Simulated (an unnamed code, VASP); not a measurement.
## Te2Mo: VASP beside the unnamed code

The input INCAR:

```
PREC     = Accurate       # precision mode
ENCUT    = 520            # plane-wave cutoff, eV
EDIFF    = 1E-7           # SCF threshold, eV
ISMEAR   = -1             # smearing method
SIGMA    = 0.05           # smearing width, eV
LREAL    = False          # projectors in reciprocal space
LASPH    = True           # aspherical terms in the spheres
NELM     = 80             # most SCF steps
ALGO     = Normal         # electronic algorithm
ISIF     = 2              # what is computed and relaxed
LWAVE    = False          # write WAVECAR
LCHARG   = True           # write CHGCAR
GGA      = PS             # functional
LELF     = True           # ELF
LVHAR    = True         
NBANDS   = 35             # bands
```

Contents of KPOINTS:

```
Automatic mesh
0
Gamma
  4 8 1
```

The input POSCAR:

```
Te2Mo
1.0
    6.3189123666      0.0000000000      0.0000000000
    0.0000000000      3.4570439464      0.0000000000
   -0.0851657613      0.0000000000     35.9330919416
Te Mo
4 2
Direct
    0.4292511000      0.7500000000      0.5407035800
    0.5707489000      0.2500000000      0.4592964200
    0.9208478700      0.2500000000      0.5565273200
    0.0791521300      0.7500000000      0.4434726800
    0.1813475600      0.2500000000      0.4974653700
    0.8186524400      0.7500000000      0.5025346300
```

input.yaml

```yaml
crystal:
  lattice:
    - [6.3189123666, 0.0, 0.0]
    - [0.0, 3.4570439464, 0.0]
    - [-0.0851657613, 0.0, 35.9330919416]
  atoms:
    - { symbol: Te, position: [0.4292511, 0.75, 0.54070358] }
    - { symbol: Te, position: [0.5707489, 0.25, 0.45929642] }
    - { symbol: Te, position: [0.92084787, 0.25, 0.55652732] }
    - { symbol: Te, position: [0.07915213, 0.75, 0.44347268] }
    - { symbol: Mo, position: [0.18134756, 0.25, 0.49746537] }
    - { symbol: Mo, position: [0.81865244, 0.75, 0.50253463] }
kpoints:
  mp_grid: { grid: [4, 8, 1] }
scf:
  occupations: { method: fermi_dirac, width: 0.05 }
hamiltonian:
  xc: pbesol
  pseudopotentials: { kind: all_electron, lapw: { basis_error: 0.001 } }
output:
  forces: true
  stress: true
  eigenvalues: true
```

Change from the starting cell: volume scaled by 0.98.

Alike in both runs: task single point; functional PBEsol; k mesh 4 × 8 × 1; occupations fermi-dirac, width 0.05 eV; no spin polarisation.

|  | VASP | unnamed code |
| --- | --- | --- |
| version | VASP 6.6.1 | unnamed code |
| potentials or method | VASP PAW PBE potentials, release 64 (Te, Mo_sv), cutoff 520 eV | all-electron LAPW, scalar-relativistic |

The unnamed code gave:

* gap on the k mesh at the Fermi level (eV): none
* rms of the force components (eV/Å): 0.055

Question: Estimate VASP's values.

Answer: gap on the k mesh at the Fermi level (eV): none; rms of the force components (eV/Å): 0.062.

VASP's potentials were made for PBE, not for PBEsol. Atom by atom the forces differ by 0.013 eV/Å (rms over components). A gap of «none» marks a metal or a gap that the smearing closes. The unnamed code ran all-electron here, and VASP with PAW potentials.

Spin-orbit coupling is off throughout.

Cost of the runs:

- unnamed code: 71 s of wall time on 4 threads of an AMD EPYC 7R13 (Zen 3), started by `dft run input.yaml --threads 4 --pin off --max-ram 12288MiB --backend cpu --events-out ev --progress --plain --runs-dir out`.

Each run was timed once on a host shared with other jobs, which can slow it. A time includes anything else that the run computed. The unnamed code was a development build. These times show the scale of the cost.
